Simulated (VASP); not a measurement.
# HBr (Cmc2_1) in VASP: a series of runs, part 2 of 2

VASP 6.6.1. The steps go on from the part before.

### Step 3. Single point, LDA (strain -0.025 along x and y, -0.025 along z)

The input, INCAR:

```
PREC     = Accurate       # precision mode
ENCUT    = 500            # plane-wave cutoff, eV
EDIFF    = 1E-6           # SCF threshold, eV
ISMEAR   = 0              # smearing method
SIGMA    = 0.05           # smearing width, eV
LREAL    = False          # projectors in reciprocal space
LASPH    = True           # aspherical terms in the spheres
NELM     = 120            # most SCF steps
ALGO     = Normal         # electronic algorithm
ISIF     = 2              # what is computed and relaxed
LWAVE    = False          # write WAVECAR
LCHARG   = True           # write CHGCAR
LELF     = True           # ELF
LVHAR    = True         
NBANDS   = 16             # bands
GGA_COMPAT= False
```

The input, KPOINTS:

```
regular mesh
0
Gamma
  6 6 4
```

The input, POSCAR:

```
HBr
1.0
    2.9835000000     -2.6520000000      0.0000000000
    2.9835000000      2.6520000000      0.0000000000
    0.0000000000      0.0000000000      5.4736500000
H Br
2 2
Direct
    0.9250000000      0.0750000000      0.8210000000
    0.0750000000      0.9250000000      0.3210000000
    0.7500000000      0.2500000000      0.0000000000
    0.2500000000      0.7500000000      0.5000000000
```

Potentials or basis: VASP PAW LDA potentials, release 64 (H, Br).

The run is started by

```bash
$ cat potpaw_LDA.64/H/POTCAR potpaw_LDA.64/Br/POTCAR > POTCAR
$ mpirun -np 1 vasp_std > vasp.out
```

OUTCAR:

```text
PREC = Accurate
   ENCUT = 500
   EDIFF = 1E-6
   ISMEAR = 0
   LREAL = False
   LASPH = True
   NELM = 120
   ISIF = 2

 ion  position               nearest neighbor table
   1  0.925  0.075  0.821-   3 1.35
   2  0.075  0.925  0.321-   4 1.35
   3  0.750  0.250  0.000-   1 1.35
   4  0.250  0.750  0.500-   2 1.35

  LATTYP: Found a base centered orthorhombic cell.
 ALAT       =     5.3040000000
 B/A-ratio  =     1.1250000000
 C/A-ratio  =     1.0319852941

  Lattice vectors:

 A1 = (  -2.9835000000,  -2.6520000000,   0.0000000000)
 A2 = (   2.9835000000,  -2.6520000000,   0.0000000000)
 A3 = (   0.0000000000,   0.0000000000,   5.4736500000)

Analysis of symmetry for initial positions (statically):
=====================================================================
 Subroutine PRICEL returns:
 Original cell was already a primitive cell.

 Routine SETGRP: Setting up the symmetry group for a
 base centered orthorhombic supercell.

 Subroutine GETGRP returns: Found  4 space group operations
 (whereof  2 operations were pure point group operations)
[... 167 lines left out ...]
  free energy    TOTEN  =       -11.74787576 eV

  energy without entropy =      -11.74787576  energy(sigma->0) =      -11.74787576

 E-fermi :  -1.3223     XC(G=0):  -7.9014

 val. band max:       -1.5701970252   @ k =   0.0000   0.0000   0.0000
 cond. band min:       2.9264880233   @ k =   0.0000   0.0000   0.0000
 fundamental gap:      4.4966850485
 Fermi energy:        -1.3222773060

 k-point     1 :       0.0000    0.0000    0.0000
  band No.  band energies     occupation
      1     -16.2242      2.00000
      2     -15.5437      2.00000
      3      -6.7505      2.00000
      4      -5.8170      2.00000
      5      -2.3110      2.00000
      6      -2.1966      2.00000
[... 433 lines left out ...]
      3      -6.4699      2.00000
      4      -6.2516      2.00000
      5      -3.5486      2.00000
      6      -2.8847      2.00000
[... 8 lines left out ...]
     15      10.5595      0.00000
     16      11.0646      0.00000

 [... further k-points ...]
[... 5 lines left out ...]
  --------------------------------------------------------------------------------------
  -------------------------------------------------------------------------------------
  Total       -0.3159765      3.3436393      3.7164772      0.0000000      0.0000000      0.0000000
  in kB       -5.8446542     61.8476816     68.7441066      0.0000000      0.0000000      0.0000000
  external PRESSURE =      41.5823780 kB  Pullay stress =       0.0000000 kB

 VOLUME and BASIS-vectors are now :
 -----------------------------------------------------------------------------
  energy-cutoff  :      500.00
  volume of cell :       86.62
      direct lattice vectors                 reciprocal lattice vectors
     2.983500000 -2.652000000  0.000000000     0.167588403 -0.188536953  0.000000000
     2.983500000  2.652000000  0.000000000     0.167588403  0.188536953  0.000000000
     0.000000000  0.000000000  5.473650000     0.000000000  0.000000000  0.182693450

 POSITION                                       TOTAL-FORCE (eV/Angst)
 -----------------------------------------------------------------------------------
      2.98350     -2.25420      4.49387         0.000000     -2.091612     -2.190481
      2.98350      2.25420      1.75704         0.000000      2.091612     -2.190481
      2.98350     -1.32600      0.00000         0.000000      2.073706      2.190481
      2.98350      1.32600      2.73683         0.000000     -2.073706      2.190481
 -----------------------------------------------------------------------------------
    total drift:                               -0.000000      0.000000      0.000090

  FREE ENERGIE OF THE ION-ELECTRON SYSTEM (eV)
  ---------------------------------------------------
  free  energy   TOTEN  =       -11.7478757585 eV

  energy  without entropy=      -11.7478757585  energy(sigma->0) =      -11.74787576
```

OSZICAR:

```text
N       E                     dE             d eps       ncg     rms          rms(c)
DAV:   1     0.779850863586E+02    0.77985E+02   -0.60940E+03  1248   0.791E+02
DAV:   2    -0.578829819545E+01   -0.83773E+02   -0.78919E+02  1808   0.147E+02
DAV:   3    -0.119701780234E+02   -0.61819E+01   -0.61661E+01  1624   0.453E+01
DAV:   4    -0.120212732325E+02   -0.51095E-01   -0.51093E-01  1552   0.495E+00
DAV:   5    -0.120216965940E+02   -0.42336E-03   -0.42336E-03  1616   0.451E-01    0.103E+01
DAV:   6    -0.118107644202E+02    0.21093E+00   -0.12820E-01  1288   0.223E+00    0.519E+00
DAV:   7    -0.117488203812E+02    0.61944E-01   -0.13636E-01  1336   0.224E+00    0.761E-01
DAV:   8    -0.117480225855E+02    0.79780E-03   -0.10086E-02  1488   0.635E-01    0.424E-01
DAV:   9    -0.117479734246E+02    0.49161E-04   -0.39538E-04  1592   0.127E-01    0.748E-02
DAV:  10    -0.117478704649E+02    0.10296E-03   -0.24405E-04  1312   0.101E-01    0.349E-02
DAV:  11    -0.117478754426E+02   -0.49777E-05   -0.30427E-05  1472   0.351E-02    0.164E-02
DAV:  12    -0.117478757585E+02   -0.31588E-06   -0.85247E-07  1088   0.631E-03
   1 F= -.11747876E+02 E0= -.11747876E+02  d E =-.411727E-14
```

stdout:

```text
POSCAR found type information on POSCAR H Br
 POSCAR found :  2 types and       4 ions
 scaLAPACK will be used
 LDA part: xc-table for (Slater(with rela. corr.)+CA(PZ))
 , standard interpolation
 POSCAR, INCAR and KPOINTS ok, starting setup
 FFT: planning ... GRIDC
 FFT: planning ... GRID_SOFT
 FFT: planning ... GRID
 WAVECAR not read
 entering main loop
```

It took 32 s on 1 thread of Intel Xeon (Emerald Rapids), shared host; peak memory 0.18 GiB.

Results:

* Free energy: -11.7479 eV
* Pressure: 4.2 GPa
* Largest force: 3.029 eV/Å
* Band gap on the k mesh: 4.50 eV

Forces in eV/Å, atoms in the order of the input:
```
H    0.000 -2.092 -2.190
H    0.000  2.092 -2.190
Br   0.000  2.074  2.190
Br   0.000 -2.074  2.190
```

Caveat: the cell differs from its parent crystal (strain -0.025 along x and y, -0.025 along z); the stress differs along the axes, from -1 to 7 GPa; forces of over 1 eV/Å act on the atoms, so gaps and moduli don't describe the material at rest.

### Step 4. Single point, LDA (strain -0.050 along x and y, -0.025 along z)

The input, INCAR:

```
ALGO = Normal ; EDIFF = 1E-6
ENCUT = 500 ; GGA_COMPAT = False
ISIF = 2 ; ISMEAR = 0
LASPH = True ; LCHARG = False
LREAL = False ; LWAVE = False
NBANDS = 16 ; NELM = 120
PREC = Accurate ; SIGMA = 0.05
```

The input, KPOINTS:

```
k-points
0
Gamma
  6 6 4
```

Changes to POSCAR since step 3:

```diff
@@ -2,4 +2,4 @@
 1.0
-    2.9835000000     -2.6520000000      0.0000000000
-    2.9835000000      2.6520000000      0.0000000000
+    2.9070000000     -2.5840000000      0.0000000000
+    2.9070000000      2.5840000000      0.0000000000
     0.0000000000      0.0000000000      5.4736500000
```

The run is started by

```bash
$ cat potpaw_LDA.64/H/POTCAR potpaw_LDA.64/Br/POTCAR > POTCAR
$ mpirun -np 1 vasp_std > vasp.out
```

It used 36 s of CPU time on 1 thread of Intel Xeon 8481C, on a shared host.

The run converged. Its results:

```
Free energy            : -11.6541 eV
Pressure               : 5.8 GPa
Largest force          : 3.639 eV/Å
Band gap on the k mesh : 4.54 eV
```

Forces in eV/Å, atoms in the order of the input:
```
H    0.000 -2.467 -2.647
H    0.000  2.467 -2.647
Br   0.000  2.497  2.647
Br   0.000 -2.497  2.647
```

Stress tensor (GPa, compression positive):
```
-0.26  0.00  0.00
 0.00  8.22  0.00
 0.00  0.00  9.36
```

Levels at points of the mesh, in eV from the valence-band top:
| k point | band 6 | band 7 | band 8 | band 9 | band 10 | band 11 |
| --- | --- | --- | --- | --- | --- | --- |
| (0.00, 0.00, 0.00) | -0.66 | -0.57 | 0.00 | 4.54 | 6.00 | 6.70 |
| (0.50, 0.00, 0.00) | -1.74 | -0.64 | -0.52 | 7.18 | 7.33 | 8.33 |
| (0.50, 0.50, 0.00) | -1.36 | -1.06 | -0.94 | 5.17 | 5.22 | 6.17 |
| (0.00, 0.00, 0.50) | -1.14 | -0.34 | -0.34 | 6.95 | 6.95 | 7.94 |
| (0.50, 0.00, 0.50) | -1.45 | -0.40 | -0.40 | 5.70 | 5.70 | 8.38 |
| (0.50, 0.50, 0.50) | -1.85 | -1.52 | -1.52 | 6.73 | 6.73 | 8.10 |

Caveat: the cell differs from its parent crystal (strain -0.050 along x and y, -0.025 along z); the stress differs along the axes, from -0 to 9 GPa; forces of over 1 eV/Å act on the atoms, so gaps and moduli don't describe the material at rest.

### Step 5. Overview

```tsv
cell	gap on the mesh (eV)	pressure (GPa)	largest force (eV/Å)
a = 3.992, b = 3.992, c = 5.895 Å, angles 90.0, 90.0, 83.3°, 4 atoms	4.18	0.7	1.30
a = 3.992, b = 3.992, c = 5.474 Å, angles 90.0, 90.0, 83.3°, 4 atoms	4.50	4.2	3.03
a = 3.889, b = 3.889, c = 5.474 Å, angles 90.0, 90.0, 83.3°, 4 atoms	4.54	5.8	3.64
```

Alike in all rows: task single point; level LDA; potentials or basis VASP PAW LDA potentials, release 64 (H, Br); no spin polarisation; k mesh 6 × 6 × 4; cutoff (eV) 500; smearing gaussian 0.05 eV.

Caveats: forces of over 1 eV/Å act on the atoms, so gaps and moduli don't describe the material at rest; the stress differs along the axes, from -1 to 7 GPa (at least some runs); the stress differs along the axes, from -0 to 9 GPa (at least some runs).

Absolute energies hang on the potentials; compare differences alone.
